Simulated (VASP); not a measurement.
# PC (Fm-3m) in VASP: further runs, part 2 of 2

VASP 6.6.1. The steps go on from the part before.

### Step 3. Single point, r2SCAN

Contents of POSCAR:

```
PC
1.0
    0.0000000000      2.3041880000      2.3041880000
    2.3041880000      0.0000000000      2.3041880000
    2.3041880000      2.3041880000      0.0000000000
C P
1 1
Direct
    0.0000000000      0.0000000000      0.0000000000
    0.5000000000      0.5000000000      0.5000000000
```

Contents of INCAR.step1:

```
SYSTEM = PC
ALGO = Normal ; EDIFF = 1E-5
ENCUT = 660 ; GGA = PE
GGA_COMPAT = .FALSE. ; ISMEAR = -1
LASPH = .TRUE. ; LCHARG = .FALSE.
LREAL = .FALSE. ; LWAVE = .TRUE.
NBANDS = 12 ; NELM = 120
PREC = Accurate ; SIGMA = 0.025
```

Contents of INCAR.step2:

```
SYSTEM = PC
ALGO = Normal ; EDIFF = 1E-6
ENCUT = 660 ; GGA_COMPAT = .FALSE.
ISIF = 2 ; ISMEAR = -1
ISTART = 1 ; LASPH = .TRUE.
LCHARG = .FALSE. ; LMIXTAU = .TRUE.
LREAL = .FALSE. ; LWAVE = .FALSE.
METAGGA = R2SCAN ; NBANDS = 12
NELM = 120 ; PREC = Accurate
SIGMA = 0.025
```

Contents of KPOINTS:

```
k-points
0
G
  7 7 7
  0 0 0
```

Potentials or basis: VASP PAW PBE potentials, release 64 (C, P).

Launch:

```sh
cat potpaw_PBE.64/C/POTCAR potpaw_PBE.64/P/POTCAR > POTCAR
cp INCAR.step1 INCAR
mpirun -np 1 vasp_std > vasp.out
cp INCAR.step2 INCAR
mpirun -np 1 vasp_std > vasp.out
```

It took 30 s on 1 thread of Intel Xeon 8481C, shared host; peak memory 0.15 GiB.

It converged, with:

| Item | Value |
| --- | --- |
| Free energy | -15.3342 eV |
| Pressure | -34.7 GPa |
| Band gap on the k mesh | zero (an odd number of electrons rules out a gap without spin polarisation) |

Levels at points of the mesh, in eV from the Fermi level:
```
           k point  band 3  band 4  band 5  band 6  band 7  band 8
(0.00, 0.00, 0.00)   -1.19   -1.19   -1.19    6.15    6.15    6.15
```

Caveat: the cell stands under tension; the PAW data sets were made with another functional, which shifts forces and pressure a little; an odd number of electrons without spin polarisation forces a metal; a magnetic or distorted state may lie lower.

### Step 4. Single point, r2SCAN

POSCAR is that of step 3.

Contents of INCAR.step1:

```
SYSTEM = PC
ALGO = Normal ; EDIFF = 1E-5
ENCUT = 660 ; GGA = PE
GGA_COMPAT = .FALSE. ; ISMEAR = -1
ISYM = 0 ; LASPH = .TRUE.
LCHARG = .FALSE. ; LREAL = .FALSE.
LWAVE = .TRUE. ; NBANDS = 12
NELM = 120 ; PREC = Accurate
SIGMA = 0.1
```

Contents of INCAR.step2:

```
SYSTEM = PC
ALGO = Normal ; EDIFF = 1E-6
ENCUT = 660 ; GGA_COMPAT = .FALSE.
ISIF = 2 ; ISMEAR = -1
ISTART = 1 ; ISYM = 0
LASPH = .TRUE. ; LCHARG = .FALSE.
LMIXTAU = .TRUE. ; LREAL = .FALSE.
LWAVE = .FALSE. ; METAGGA = R2SCAN
NBANDS = 12 ; NELM = 120
PREC = Accurate ; SIGMA = 0.1
```

KPOINTS is that of step 3.

Potentials or basis: VASP PAW PBE potentials, release 64 (C, P).

Launch:

```sh
cat potpaw_PBE.64/C/POTCAR potpaw_PBE.64/P/POTCAR > POTCAR
cp INCAR.step1 INCAR
mpirun -np 1 vasp_std > vasp.out
cp INCAR.step2 INCAR
mpirun -np 1 vasp_std > vasp.out
```

OUTCAR:

```text
SYSTEM = PC
   EDIFF = 1E-6
   ENCUT = 660
   ISIF = 2
   ISMEAR = -1
   ISTART = 1
   ISYM = 0
   LASPH = .TRUE.
   LREAL = .FALSE.
   METAGGA = R2SCAN
   NELM = 120
   PREC = Accurate

 ion  position               nearest neighbor table
   1  0.000  0.000  0.000-   2 2.30   2 2.30   2 2.30   2 2.30   2 2.30   2 2.30
   2  0.500  0.500  0.500-   1 2.30   1 2.30   1 2.30   1 2.30   1 2.30   1 2.30

IMPORTANT INFORMATION: All symmetrisations will be switched off!
NOSYMM: (Re-)initialisation of all symmetry stuff for point group C_1.

----------------------------------------------------------------------------------------

                                     Primitive cell

  volume of cell :      24.4672

  direct lattice vectors                    reciprocal lattice vectors
     0.000000000  2.304188000  2.304188000    -0.216996183  0.216996183  0.216996183
     2.304188000  0.000000000  2.304188000     0.216996183 -0.216996183  0.216996183
     2.304188000  2.304188000  0.000000000     0.216996183  0.216996183 -0.216996183

  length of vectors
     3.258613920  3.258613920  3.258613920     0.375848413  0.375848413  0.375848413

  position of ions in fractional coordinates (direct lattice)
     0.000000000  0.000000000  0.000000000
     0.500000000  0.500000000  0.500000000

  ion indices of the primitive-cell ions
   primitive index   ion index
                 1           1
                 2           2

----------------------------------------------------------------------------------------

 KPOINTS: k-points

Automatic generation of k-mesh.
 Grid dimensions read from file:
 generate k-points for:    7    7    7

 Generating k-lattice:

  Cartesian coordinates                     Fractional coordinates (reciprocal lattice)
    -0.030999455  0.030999455  0.030999455     0.142857143  0.000000000  0.000000000
     0.030999455 -0.030999455  0.030999455     0.000000000  0.142857143  0.000000000
     0.030999455  0.030999455 -0.030999455     0.000000000  0.000000000  0.142857143

  Length of vectors
[... 82 lines left out ...]
   AEXX    =    0.0000 exact exchange contribution
   IVDW    =     0    specifies the selected vdW correction
   LEPSILON=     F    determine dielectric tensor
   LRPA    =     F    only Hartree local field effects (RPA)
 non-spin polarized calculation
  energy-cutoff  :      660.00
  volume of cell :       24.47
 maximum number of plane-waves:       952
   NGX = 13   NGY = 13   NGZ = 13

 number of electron       8.9999999 magnetization

 Free energy of the ion-electron system (eV)
  ---------------------------------------------------
  ext. energy  EPLUGINS =         0.00000000
  ---------------------------------------------------
  free energy    TOTEN  =       -15.34730058 eV

  energy without entropy =      -15.32421861  energy(sigma->0) =      -15.33575959

 E-fermi :   7.0527     XC(G=0): -11.8654

 val. band max:        6.7654720536   @ k =   0.4286  -0.2857  -0.2857
 cond. band min:       7.0891918855   @ k =   0.1429  -0.1429  -0.1429
 fundamental gap:      0.3237198319
 Fermi energy:         7.0527201287

 k-point     1 :       0.0000    0.0000    0.0000
  band No.  band energies     occupation
      1      -9.5729      2.00000
      2       5.8971      1.99998
      3       5.8985      1.99998
      4       5.8985      1.99998
      5       5.8985      1.99998
      6      13.2427      0.00000
      7      13.2427      0.00000
      8      13.2427      0.00000
      9      16.1343      0.00000
     10      16.1343      0.00000
     11      16.1343      0.00000
     12      19.5112      0.00000
[... 331 lines left out ...]
 k-point    24 :       0.2857    0.2857    0.1429
  band No.  band energies     occupation
      1      -8.1456      2.00000
      2       0.7712      2.00000
      3       4.6536      2.00000
      4       5.2444      2.00000
      5       7.0892      0.81963
      6      10.7883      0.00000
      7      12.5509      0.00000
      8      13.1216      0.00000
      9      14.7205      0.00000
     10      19.7382      0.00000
     11      20.1079      0.00000
     12      22.2279      0.00000

 [... further k-points ...]

------------------------ aborting loop because EDIFF is reached ----------------------------------------

  FORCE on cell =-STRESS in cart. coord.  units (eV):
  Direction    XX          YY          ZZ          XY          YZ          ZX
  --------------------------------------------------------------------------------------
  -------------------------------------------------------------------------------------
  Total       -5.2604284     -5.2604285     -5.2604280      0.0000030      0.0000030      0.0000026
  in kB     -344.4672736   -344.4672789   -344.4672506      0.0001943      0.0001937      0.0001714
  external PRESSURE =    -344.4672677 kB  Pullay stress =       0.0000000 kB

 VOLUME and BASIS-vectors are now :
 -----------------------------------------------------------------------------
  energy-cutoff  :      660.00
  volume of cell :       24.47
      direct lattice vectors                 reciprocal lattice vectors
     0.000000000  2.304188000  2.304188000    -0.216996183  0.216996183  0.216996183
     2.304188000  0.000000000  2.304188000     0.216996183 -0.216996183  0.216996183
     2.304188000  2.304188000  0.000000000     0.216996183  0.216996183 -0.216996183

 POSITION                                       TOTAL-FORCE (eV/Angst)
 -----------------------------------------------------------------------------------
      0.00000      0.00000      0.00000         0.000000     -0.000000     -0.000000
      2.30419      2.30419      2.30419        -0.000000      0.000000      0.000000
 -----------------------------------------------------------------------------------
    total drift:                                0.000000     -0.000000     -0.000000

  FREE ENERGIE OF THE ION-ELECTRON SYSTEM (eV)
  ---------------------------------------------------
  free  energy   TOTEN  =       -15.3473005810 eV

  energy  without entropy=      -15.3242186057  energy(sigma->0) =      -15.33575959
```

OUTCAR.step1:

```text
SYSTEM = PC
   EDIFF = 1E-5
   ENCUT = 660
   GGA = PE
   ISMEAR = -1
   ISYM = 0
   LASPH = .TRUE.
   LREAL = .FALSE.
[... 541 lines left out ...]
      0.00000      0.00000      0.00000         0.000000     -0.000001      0.000000
      2.30419      2.30419      2.30419        -0.000000      0.000001     -0.000000
 -----------------------------------------------------------------------------------
    total drift:                                0.000001     -0.000000     -0.000002

  FREE ENERGIE OF THE ION-ELECTRON SYSTEM (eV)
  ---------------------------------------------------
  free  energy   TOTEN  =       -11.2739193424 eV

  energy  without entropy=      -11.2478656101  energy(sigma->0) =      -11.26089248
```

Run time: 7.7 min. Hardware: 1 thread of Intel Xeon 8481C, shared host; peak memory 0.2 GiB.

Results:

| Quantity | Value |
| --- | --- |
| Free energy | -15.3473 eV |
| Pressure | -34.4 GPa |
| Band gap on the k mesh | zero (an odd number of electrons rules out a gap without spin polarisation) |

Caveat: the cell stands under tension; the PAW data sets were made with another functional, which shifts forces and pressure a little; an odd number of electrons without spin polarisation forces a metal; a magnetic or distorted state may lie lower.

### Step 5. Overview

| spin | smearing | gap on the mesh (eV) | pressure (GPa) |
| --- | --- | --- | --- |
| collinear | fermi-dirac 0.1 eV | none | -34.4 |
| off | fermi-dirac 0.025 eV | none | -34.7 |
| off | fermi-dirac 0.1 eV | none | -34.4 |

Alike in all rows: task single point; level r2SCAN; potentials or basis VASP PAW PBE potentials, release 64 (C, P); cell as given; k mesh 7 × 7 × 7; cutoff (eV) 660.

Caveats: the cell stands under tension; the PAW data sets were made with another functional, which shifts forces and pressure a little; an odd number of electrons without spin polarisation forces a metal (at least some runs); a magnetic or distorted state may lie lower (at least some runs).

Absolute energies hang on the potentials; compare differences alone.

The gap in the log of VASP goes by the Fermi energy; the results here count the filled bands.